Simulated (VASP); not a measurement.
Write the native input for VASP 6.6.1 that does the following.

```
Task                   : single point
Functional             : PBE
Potentials or basis    : VASP PAW PBE potentials, release 64 (Ge_d, Sb)
Cutoff                 : 520 eV
k mesh                 : 4 × 4 × 4
Occupations            : gaussian, width 0.1 eV
Spin                   : no spin polarisation
Dipole correction      : no
Further INCAR settings : ALGO = Fast; EDIFF = 1e-07; NBANDS = 42
```

The structure of Ge2Sb lies in POSCAR:

```
Ge2Sb
1.0
    5.6322184408      0.0000000000      0.0000000000
    0.0000000000      6.8868978939      0.0000000000
    0.0000000000      0.0000000000      4.0873327497
Ge Sb
4 2
Direct
    0.3203347071      0.8872472988      0.5000000000
    0.8203347071      0.6127527012      0.0000000000
    0.6796652929      0.1127527012      0.5000000000
    0.1796652929      0.3872472988      0.0000000000
    0.5000000000      0.5000000000      0.5000000000
    0.0000000000      0.0000000000      0.0000000000
```

The input as run:

INCAR

```
SYSTEM = Ge2Sb
PREC     = Accurate       ! precision mode
ENCUT    = 520            ! plane-wave cutoff, eV
EDIFF    = 1E-7           ! SCF threshold, eV
ISMEAR   = 0              ! smearing method
SIGMA    = 0.1            ! smearing width, eV
LREAL    = .False.        ! projectors in reciprocal space
LASPH    = .True.         ! aspherical terms in the spheres
NELM     = 60             ! most SCF steps
ALGO     = Fast           ! electronic algorithm
ISIF     = 2              ! what is computed and relaxed
LWAVE    = .False.        ! write WAVECAR
LCHARG   = .True.         ! write CHGCAR
GGA      = PE             ! functional
LELF     = .True.         ! ELF
LVHAR    = .True.       
NBANDS   = 42             ! bands
```

KPOINTS

```
regular mesh
0
Gamma
  4 4 4
  0 0 0
```

Potentials or basis: VASP PAW PBE potentials, release 64 (Ge_d, Sb).

Run with:

```console
$ cat potpaw_PBE.64/Ge_d/POTCAR potpaw_PBE.64/Sb/POTCAR > POTCAR
$ mpirun -np 1 vasp_std > vasp.out
```

Results of the run:

```yaml
Pressure: 0.1 GPa
Largest_force: 0.015 eV/Å
Band_gap_on_the_k_mesh: zero (bands 33 and 34 overlap by 2.18 eV)
```

Caveat: the k points lie up to 0.38 Å⁻¹ apart, too coarse for converged energies and pressures of a metal; spin-orbit coupling is left out, which moves the levels of the heavy elements.

Run time: 3.8 min on 1 thread of Oxide Virtual Turin-like Processor, with other jobs on the host, peak memory 0.29 GiB.
